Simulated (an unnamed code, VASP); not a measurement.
## GaAs in VASP and in the unnamed code

The input INCAR:

```
SYSTEM = GaAs
ALGO = Normal ; DIPOL = 0.5 0.5 0.499
EDIFF = 1E-6 ; ENCUT = 400
GGA = PE ; GGA_COMPAT = .False.
IDIPOL = 3 ; ISIF = 2
ISMEAR = 0 ; LASPH = .True.
LCHARG = .True. ; LDIPOL = .True.
LELF = .True. ; LREAL = .False.
LVACPOTAV = .True. ; LVHAR = .True.
LWAVE = .False. ; NBANDS = 36
NELM = 120 ; NELMDL = -8
PREC = Accurate ; SIGMA = 0.05
```

File KPOINTS:

```
k-points
0
Gamma
  7 5 1
  0 0 0
```

POSCAR

```
GaAs
1.0
    4.0629609251      0.0000000000      0.0000000000
    0.0000000000      5.7458944437      0.0000000000
    0.0000000000      0.0000000000     18.0629609251
Ga As
3 3
Direct
    0.5000000000      0.5000000000      0.3875333634
    0.0000000000      0.0635976529      0.5125710161
    0.5000000000      0.4877931194      0.5841528411
    0.0000000000      0.2500000000      0.3875333634
    0.5000000000      0.8095618192      0.4904747270
    0.0000000000      0.2894088168      0.6307073162
```

Input for the unnamed code:

```yaml
crystal:
  lattice:
    - [4.0629609251, 0.0, 0.0]
    - [0.0, 5.7458944437, 0.0]
    - [0.0, 0.0, 18.0629609251]
  atoms:
    - { symbol: Ga, position: [0.5, 0.5, 0.3875333634] }
    - { symbol: As, position: [0.0, 0.25, 0.3875333634] }
    - { symbol: Ga, position: [0.0, 0.0635976529, 0.5125710161] }
    - { symbol: As, position: [0.5, 0.8095618192, 0.490474727] }
    - { symbol: Ga, position: [0.5, 0.4877931194, 0.5841528411] }
    - { symbol: As, position: [0.0, 0.2894088168, 0.6307073162] }
basis:
  ecutwfc: 420
kpoints:
  mp_grid: { grid: [7, 5, 1] }
hamiltonian:
  xc: pbe
  pseudopotentials: { kind: paw, paw: { folder: soft_1 } }
scf:
  occupations: { method: gaussian, width: 0.05 }
  lower_state_search: "off"
  n_extra_bands: 16
output:
  forces: true
  eigenvalues: true
efield:
  axis: 3
  dipole_correction: true
  ramp_width: 0.04
```

Alike in both runs: task single point; functional PBE; k mesh 7 × 5 × 1; occupations gaussian, width 0.05 eV; no spin polarisation.

|  | VASP | unnamed code |
| --- | --- | --- |
| version | VASP 6.6.1 | unnamed code |
| potentials or method | VASP PAW PBE potentials, release 64 (Ga_d, As) | scalar-relativistic, plane waves, PAW |
| plane-wave cutoff (eV) | 400 | 420 |
| valence electrons in the cell | 54 | 84 |

```tsv
	VASP	unnamed code	unnamed code less VASP
gap on the k mesh at the Fermi level (eV)	0.46	0.47	+0.007
rms of the force components (eV/Å)	0.377	0.378	+0.0006
```

VASP's potentials hold 54 valence electrons a cell and the unnamed code's 84, so a difference there can come from the potentials and not from the codes.

Run times:

- unnamed code: 4.5 s of wall time on 4 threads of an Intel Xeon 6975P-C (Granite Rapids), started by `dft run input.yaml --threads 4 --pin off --max-ram 12288MiB --backend cpu --events-out ev --progress --plain --runs-dir out`.

Each time is that of a single run on a host shared with other jobs, which can slow it. A time includes anything else that the run computed. The unnamed code was a development build. These times show the scale of the cost.
